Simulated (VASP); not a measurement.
A run of VASP 6.6.1:

POSCAR

```
MgPd
1.0
    3.1600000000      0.0000000000      0.0000000000
    0.0000000000      3.1600000000      0.0000000000
    0.0000000000      0.0000000000      3.1600000000
Mg Pd
1 1
Direct
   -0.0750000000     -0.0750000000     -0.0750000000
    0.5750000000      0.5750000000      0.5750000000
```

INCAR.step1

```
ALGO = Normal ; EDIFF = 1E-4
ENCUT = 520 ; GGA = PE
ISMEAR = -1 ; LASPH = T
LCHARG = F ; LREAL = F
LWAVE = T ; NBANDS = 13
NELM = 60 ; PREC = Accurate
SIGMA = 0.05
```

INCAR.step2

```
ALGO = Normal ; EDIFF = 1E-8
ENCUT = 520 ; ISIF = 2
ISMEAR = -1 ; ISTART = 1
LASPH = T ; LCHARG = F
LEFG = T ; LMIXTAU = T
LREAL = F ; LWAVE = F
METAGGA = R2SCAN ; NBANDS = 13
NELM = 60 ; PREC = Accurate
SIGMA = 0.05
```

The input KPOINTS:

```
k-points
0
Gamma
  10 10 10
```

Potentials or basis: VASP PAW PBE potentials, release 64 (Mg, Pd).

The run is started by

```sh
$ cat potpaw_PBE.64/Mg/POTCAR potpaw_PBE.64/Pd/POTCAR > POTCAR
$ cp INCAR.step1 INCAR
$ mpirun -np 1 vasp_std > vasp.out
$ cp INCAR.step2 INCAR
$ mpirun -np 1 vasp_std > vasp.out
```

Hardware: 1 thread of Intel(R) Xeon(R) Platinum 8488C (Sapphire Rapids), on a shared host.

Task: How long does it take, and how much memory?

Result: It took 70 s on 1 thread of Intel(R) Xeon(R) Platinum 8488C (Sapphire Rapids) (shared host), peak memory 0.18 GiB. Counts: k points 116.
